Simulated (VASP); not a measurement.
Set up this calculation in VASP 6.6.1, as the native input.

```
Task                   : single point
Functional             : PBEsol
Potentials or basis    : VASP PAW PBE potentials, release 64 (Ac, O)
Cutoff                 : 520 eV
k mesh                 : 10 × 10 × 10
Occupations            : gaussian, width 0.05 eV
Spin                   : no spin polarisation
Dipole correction      : no
Further INCAR settings : ALGO = Fast; EDIFF = 1e-06; NBANDS = 16
```

The structure of AcO lies in POSCAR:

```
AcO
1.0
    0.0000000000      2.6441506486      2.6441506486
    2.6441506486      0.0000000000      2.6441506486
    2.6441506486      2.6441506486      0.0000000000
Ac O
1 1
Direct
    0.5000000000      0.5000000000      0.5000000000
    0.0000000000      0.0000000000      0.0000000000
```

These files were run (other wordings do the same):

INCAR

```
SYSTEM = AcO
PREC = Accurate ; ENCUT = 520
EDIFF = 1E-6 ; ISMEAR = 0
SIGMA = 0.05 ; LREAL = .FALSE.
LASPH = .TRUE. ; NELM = 80
ALGO = Fast ; ISIF = 2
LWAVE = .FALSE. ; LCHARG = .TRUE.
GGA = PS ; LELF = .TRUE.
LVHAR = .TRUE. ; NBANDS = 16
```

KPOINTS

```
regular mesh
0
G
  10 10 10
  0 0 0
```

Potentials or basis: VASP PAW PBE potentials, release 64 (Ac, O).

Run with:

```sh
$ cat potpaw_PBE.64/Ac/POTCAR potpaw_PBE.64/O/POTCAR > POTCAR
$ mpirun -np 1 vasp_std > vasp.out
```

Results of the run:

* Pressure: 1.4 GPa
* Band gap on the k mesh: zero (an odd number of electrons rules out a gap without spin polarisation)

Caveat: the PAW data sets were made with another functional, which shifts forces and pressure a little; spin-orbit coupling is left out, which moves the levels of the heavy elements; an odd number of electrons without spin polarisation forces a metal; a magnetic or distorted state may lie lower.

Wall time 39 s on 1 thread of Intel(R) Xeon(R) 6975P-C (Granite Rapids), on a shared host, peak memory 0.18 GiB.
